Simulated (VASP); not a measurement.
# Zr3Cd2 (P4/mmm) in VASP: a series of runs, part 2 of 2

VASP 6.6.1. The steps go on from the part before.

## 4. Single point, PBEsol (uniaxial strain along c: -3.0 %)

INCAR

```
SYSTEM = Zr3Cd2
PREC = Accurate ; ENCUT = 520
EDIFF = 1E-7 ; ISMEAR = 0
SIGMA = 0.1 ; LREAL = .False.
LASPH = .True. ; NELM = 80
ALGO = Fast ; ISIF = 2
LWAVE = .False. ; LCHARG = .False.
GGA = PS ; NBANDS = 38
```

KPOINTS

```
regular mesh
0
Gamma
  8 8 8
  0 0 0
```

POSCAR

```
Zr3Cd2
1.0
    5.5430006751      0.0000000000      0.0000000000
    0.0000000000      5.5430006751      0.0000000000
    0.0000000000      0.0000000000      4.9380184127
Zr Cd
3 2
Direct
    0.0000000000      0.5000000000      0.0000000000
    0.5000000000      0.0000000000      0.0000000000
    0.0000000000      0.0000000000      0.0000000000
    0.5000000000      0.5000000000      0.5000000000
    0.5000000000      0.5000000000      0.0000000000
```

Potentials or basis: VASP PAW PBE potentials, release 64 (Zr_sv, Cd).

The run is started by

```sh
$ cat potpaw_PBE.64/Zr_sv/POTCAR potpaw_PBE.64/Cd/POTCAR > POTCAR
$ mpirun -np 1 vasp_std > vasp.out
```

OUTCAR:

```text
SYSTEM = Zr3Cd2
   PREC = Accurate
   ENCUT = 520
   EDIFF = 1E-7
   ISMEAR = 0
   LREAL = .False.
   LASPH = .True.
   NELM = 80
   ISIF = 2
   GGA = PS

 ion  position               nearest neighbor table
   1  0.000  0.500  0.000-   3 2.77   5 2.77   3 2.77   5 2.77   4 3.71   4 3.71   4 3.71   4 3.71

   2  0.500  0.000  0.000-   3 2.77   5 2.77   5 2.77   3 2.77   4 3.71   4 3.71   4 3.71   4 3.71

   3  0.000  0.000  0.000-   1 2.77   2 2.77   1 2.77   2 2.77
   4  0.500  0.500  0.500-   5 2.47   5 2.47   1 3.71   1 3.71   2 3.71   2 3.71   2 3.71   2 3.71
                             1 3.71   1 3.71
   5  0.500  0.500  0.000-   4 2.47   4 2.47   1 2.77   2 2.77   2 2.77   1 2.77

  LATTYP: Found a simple tetragonal cell.
 ALAT       =     5.5430006751
 C/A-ratio  =     0.8908565418

  Lattice vectors:

 A1 = (   5.5430006751,   0.0000000000,   0.0000000000)
 A2 = (   0.0000000000,   5.5430006751,   0.0000000000)
 A3 = (   0.0000000000,   0.0000000000,   4.9380184127)

Analysis of symmetry for initial positions (statically):
=====================================================================
 Subroutine PRICEL returns:
 Original cell was already a primitive cell.

 Routine SETGRP: Setting up the symmetry group for a
 simple tetragonal supercell.

 Subroutine GETGRP returns: Found 16 space group operations
 (whereof 16 operations were pure point group operations)
 out of a pool of 16 trial point group operations.

The static configuration has the point symmetry D_4h.

Analysis of symmetry for dynamics (positions and initial velocities):
=====================================================================
 Subroutine PRICEL returns:
 Original cell was already a primitive cell.

 Routine SETGRP: Setting up the symmetry group for a
 simple tetragonal supercell.

 Subroutine GETGRP returns: Found 16 space group operations
 (whereof 16 operations were pure point group operations)
[... 128 lines left out ...]
     AMIX_MAG =   1.60;   BMIX_MAG =  1.00
  volume/ion in A,a.u.               =      30.34       204.77
  Fermi-wavevector in a.u.,A,eV,Ry     =   1.201649  2.270788 19.646282  1.443961
  Thomas-Fermi vector in A             =   2.337452
   LORBIT       =      0    0 simple, 1 ext, 2 COOP (PROOUT), +10 PAW based schemes
   GGA     = PS    functional components
   LHFCALC =     F    Hartree Fock is set to
   AEXX    =    0.0000 exact exchange contribution
   IVDW    =     0    specifies the selected vdW correction
   LEPSILON=     F    determine dielectric tensor
   LRPA    =     F    only Hartree local field effects (RPA)
 non-spin polarized calculation
 RMM-DIIS sequential band-by-band and
 Gauss-broadening in eV      SIGMA  =   0.10
  energy-cutoff  :      520.00
  volume of cell :      151.72
 maximum number of plane-waves:      4116
 NGX is ok and might be reduce to    42

 number of electron      60.0000016 magnetization

 Free energy of the ion-electron system (eV)
  ---------------------------------------------------
  ext. energy  EPLUGINS =         0.00000000
  ---------------------------------------------------
  free energy    TOTEN  =       -23.55568016 eV

  energy without entropy =      -23.52413621  energy(sigma->0) =      -23.53990819

 E-fermi :   3.8654     XC(G=0):  -9.5179

 val. band max:        3.8637907111   @ k =   0.3750   0.3750   0.0000
 cond. band min:       3.8661550643   @ k =   0.2500   0.2500   0.3750
 fundamental gap:      0.0023643532
 Fermi energy:         3.8654421947

 k-point     1 :       0.0000    0.0000    0.0000
  band No.  band energies     occupation
      1     -45.2514      2.00000
      2     -45.2036      2.00000
      3     -44.5912      2.00000
      4     -23.7999      2.00000
      5     -23.7999      2.00000
      6     -23.4103      2.00000
[... 973 lines left out ...]
     37       5.6357      0.00000
     38       5.6387      0.00000

 [... further k-points ...]

------------------------ aborting loop because EDIFF is reached ----------------------------------------

  FORCE on cell =-STRESS in cart. coord.  units (eV):
  Direction    XX          YY          ZZ          XY          YZ          ZX
  --------------------------------------------------------------------------------------
  -------------------------------------------------------------------------------------
  Total       -0.9039530     -0.9039530      3.8260889      0.0000000      0.0000000      0.0000000
  in kB       -9.5458337     -9.5458337     40.4038804      0.0000000      0.0000000      0.0000000
  external PRESSURE =       7.1040710 kB  Pullay stress =       0.0000000 kB

 VOLUME and BASIS-vectors are now :
 -----------------------------------------------------------------------------
  energy-cutoff  :      520.00
  volume of cell :      151.72
      direct lattice vectors                 reciprocal lattice vectors
     5.543000675  0.000000000  0.000000000     0.180407699  0.000000000  0.000000000
     0.000000000  5.543000675  0.000000000     0.000000000  0.180407699  0.000000000
     0.000000000  0.000000000  4.938018413     0.000000000  0.000000000  0.202510383

 POSITION                                       TOTAL-FORCE (eV/Angst)
 -----------------------------------------------------------------------------------
      0.00000      2.77150      0.00000         0.000000      0.000000      0.000000
      2.77150      0.00000      0.00000         0.000000      0.000000      0.000000
      0.00000      0.00000      0.00000         0.000000      0.000000      0.000000
      2.77150      2.77150      2.46901         0.000000      0.000000      0.000000
      2.77150      2.77150      0.00000         0.000000      0.000000      0.000000
 -----------------------------------------------------------------------------------
    total drift:                                0.000000      0.000000     -0.000000

  FREE ENERGIE OF THE ION-ELECTRON SYSTEM (eV)
  ---------------------------------------------------
  free  energy   TOTEN  =       -23.5556801638 eV

  energy  without entropy=      -23.5241362071  energy(sigma->0) =      -23.53990819
```

OSZICAR:

```text
N       E                     dE             d eps       ncg     rms          rms(c)
DAV:   1     0.588426370414E+03    0.58843E+03   -0.30957E+04  5700   0.152E+03
DAV:   2     0.172886533064E+02   -0.57114E+03   -0.55814E+03  6226   0.437E+02
DAV:   3    -0.229157333582E+02   -0.40204E+02   -0.39073E+02  9150   0.962E+01
[... 25 lines left out ...]
RMM:  29    -0.235556797983E+02   -0.13141E-06   -0.16319E-06  4764   0.255E-03    0.132E-03
RMM:  30    -0.235556799142E+02   -0.11598E-06   -0.14200E-06  4737   0.243E-03    0.130E-03
RMM:  31    -0.235556800114E+02   -0.97217E-07   -0.12416E-06  4562   0.236E-03    0.133E-03
RMM:  32    -0.235556800932E+02   -0.81731E-07   -0.11032E-06  4508   0.227E-03    0.148E-03
RMM:  33    -0.235556801638E+02   -0.70620E-07   -0.92465E-07  4274   0.222E-03
   1 F= -.23555680E+02 E0= -.23539908E+02  d E =-.315440E-01
```

It took 8.3 min on 1 thread of AMD EPYC 9R45 (Zen 5), shared host; peak memory 0.46 GiB.

What came out:

* Free energy: -23.5557 eV
* Pressure: 0.7 GPa
* Band gap on the k mesh: zero (bands 30 and 31 overlap by 1.08 eV)

Caveat: the cell differs from its parent crystal (uniaxial strain along c: -3.0 %); the PAW data sets were made with another functional, which shifts forces and pressure a little.

## 5. Single point, PBEsol (uniaxial strain along c: -1.5 %)

INCAR

```
ALGO = Fast
EDIFF = 1E-7
ENCUT = 520
GGA = PS
ISIF = 2
ISMEAR = 0
LASPH = T
LCHARG = F
LREAL = F
LWAVE = F
NBANDS = 38
NELM = 100
PREC = Accurate
SIGMA = 0.1
```

KPOINTS

```
k-points
0
Gamma
  8 8 8
```

Changes to POSCAR since step 4:

```diff
@@ -2,5 +2,5 @@
 1.0
-    5.5430006751      0.0000000000      0.0000000000
-    0.0000000000      5.5430006751      0.0000000000
-    0.0000000000      0.0000000000      4.9380184127
+    5.5223691589      0.0000000000      0.0000000000
+    0.0000000000      5.5223691589      0.0000000000
+    0.0000000000      0.0000000000      5.0143795222
 Zr Cd
```

The run is started by

```sh
$ cat potpaw_PBE.64/Zr_sv/POTCAR potpaw_PBE.64/Cd/POTCAR > POTCAR
$ mpirun -np 1 vasp_std > vasp.out
```

It took 10 min on 1 thread of AMD EPYC 9R45 (Zen 5), shared host; peak memory 0.46 GiB.

Results (log left out):

- Free energy: -23.6048 eV
- Pressure: 0.4 GPa
- Band gap on the k mesh: zero (bands 30 and 31 overlap by 1.01 eV)

Stress tensor (GPa, compression positive):
```
-0.40  0.00  0.00
 0.00 -0.40  0.00
 0.00  0.00  2.07
```

Levels at points of the mesh, in eV from the Fermi level:
| k point | band 28 | band 29 | band 30 | band 31 | band 32 | band 33 |
| --- | --- | --- | --- | --- | --- | --- |
| (0.00, 0.00, 0.00) | -0.79 | -0.79 | -0.19 | -0.19 | -0.18 | 0.66 |
| (0.50, 0.00, 0.00) | -0.68 | -0.41 | -0.18 | 0.37 | 0.71 | 1.05 |
| (0.50, 0.50, 0.00) | -0.12 | -0.12 | 0.17 | 0.75 | 0.75 | 0.93 |
| (0.00, 0.00, 0.50) | -1.32 | -1.32 | 0.74 | 0.86 | 0.86 | 1.22 |
| (0.50, 0.00, 0.50) | -0.98 | -0.87 | 0.26 | 0.49 | 0.98 | 1.04 |
| (0.50, 0.50, 0.50) | -0.42 | -0.42 | 0.46 | 0.77 | 0.77 | 1.30 |

Caveat: the cell differs from its parent crystal (uniaxial strain along c: -1.5 %); the PAW data sets were made with another functional, which shifts forces and pressure a little.

## 6. Overview

```csv
potentials or basis,cell,cutoff (eV),gap on the mesh (eV),pressure (GPa)
"VASP PAW PBE potentials, release 64 (Zr_sv, Cd_sv_GW)","a = 5.749, b = 5.749, c = 5.077 Å, 5 atoms",630,none,-4.0
"VASP PAW PBE potentials, release 64 (Zr_sv, Cd)","a = 5.504, b = 5.504, c = 5.014 Å, 5 atoms",520,none,0.8
"VASP PAW PBE potentials, release 64 (Zr_sv, Cd)","a = 5.543, b = 5.543, c = 4.938 Å, 5 atoms",520,none,0.7
"VASP PAW PBE potentials, release 64 (Zr_sv, Cd)","a = 5.522, b = 5.522, c = 5.014 Å, 5 atoms",520,none,0.4
```

Alike in all rows: task single point; level PBEsol; no spin polarisation; k mesh 8 × 8 × 8; smearing gaussian 0.1 eV.

Caveats: the PAW data sets were made with another functional, which shifts forces and pressure a little; the stress differs along the axes, from -6 to -0 GPa (at least some runs).

Total energies depend on the potentials used, so only differences within one code and one set of settings carry meaning.
